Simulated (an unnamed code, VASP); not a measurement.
**PbF2: VASP beside the unnamed code**

```xyz
3
Lattice="0.0000 2.9810 2.9810 2.9699 0.0111 2.9699 2.9699 2.9699 0.0111" Properties=species:S:1:pos:R:3 pbc="T T T"
Pb    0.0000    0.0000    0.0000
F     1.4849    1.4905    1.4905
F     4.4548    4.4715    4.4715
```

Change from the starting cell: strain +0.0075 x Voigt [0, 0, 0, 1, 0, 0], atoms carried along.

Alike in both runs: task single point; functional r2SCAN; k mesh 8 × 8 × 8; occupations gaussian, width 0.05 eV; no spin polarisation.

|  | VASP | unnamed code |
| --- | --- | --- |
| version | VASP 6.6.1 | unnamed code |
| potentials or method | VASP PAW PBE potentials, release 64 (Pb_d, F) | scalar-relativistic, plane waves, PAW |
| plane-wave cutoff (eV) | 520 | 500 |
| valence electrons in the cell | 28 | 28 |

The unnamed code gave:

| Quantity | Value |
| --- | --- |
| gap on the k mesh at the Fermi level (eV) | 4.93 |
| least direct gap on the mesh (eV) | 5.08 |
| pressure (GPa) | -0.7 |
| traceless stress, the component that is largest in VASP (GPa) | -0.24 |
| rms of the force components (eV/Å) | 0.009 |

Which values does VASP return?

gap on the k mesh at the Fermi level (eV): 4.93; least direct gap on the mesh (eV): 5.08; pressure (GPa): -0.8; traceless stress, the component that is largest in VASP (GPa): -0.25; rms of the force components (eV/Å): 0.009.

VASP's potentials were made for PBE, not for r2SCAN. Atom by atom the forces differ by 0.000 eV/Å (rms over components).

Neither program's run includes spin-orbit coupling.

How long it took:

|  | VASP | unnamed code |
| --- | --- | --- |
| wall time | not given | 5.8 s |
| run on | 1 core | 1 thread |
| processor | Intel Xeon 8481C | virtual AMD Turin (Zen 5) |
| launch command | `mpirun -np 1 vasp_std > vasp.out` | `dft run input.yaml --threads 1 --pin off --max-ram 2560MiB --backend cpu --events-out ev --progress --plain --runs-dir out` |

Each time is that of a single run on a shared host, so it is rough. A run may also have computed things that aren't shown. The unnamed code was a development build.
